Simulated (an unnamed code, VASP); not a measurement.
## Two plane-wave programs on Pt

```xyz
2
Lattice="-2.0924 2.4404 1.3139 2.4404 -2.0924 1.3139 2.5513 2.5513 -0.6765" Properties=species:S:1:pos:R:3 pbc="T T T"
Pt    4.9178    0.5327    0.6374
Pt    0.3903    2.5090    0.9756
```

Alike in both runs: task single point; functional LDA; k mesh 14 × 14 × 10; occupations fermi-dirac, width 0.1 eV; no spin polarisation.

```csv
,VASP,unnamed code
version,VASP 6.6.1,unnamed code
potentials or method,"VASP PAW LDA potentials, release 64 (Pt), cutoff 520 eV","plane waves (420 eV) with PAW, scalar-relativistic"
valence electrons in the cell,20,36
```

|  | VASP | unnamed code | unnamed code less VASP |
| --- | --- | --- | --- |
| pressure (GPa) | 0.5 | 0.0 | -0.57 |
| traceless stress, the component that is largest in VASP (GPa) | 0.14 | 0.01 | -0.130 |

LDA's correlation is that of Perdew and Zunger in VASP and of Perdew and Wang (1992) in the unnamed code. VASP's potentials hold 20 valence electrons a cell and the unnamed code's 36, so a difference there can come from the potentials and not from the codes.

Spin-orbit coupling is off throughout.

Run times:

- unnamed code: 3.9 s of wall time on 2 threads of an Intel Xeon 6975P-C (Granite Rapids).

Each time is that of a single run on a host shared with other jobs, which can slow it. A run may also have computed things that aren't shown. The unnamed code was a development build.
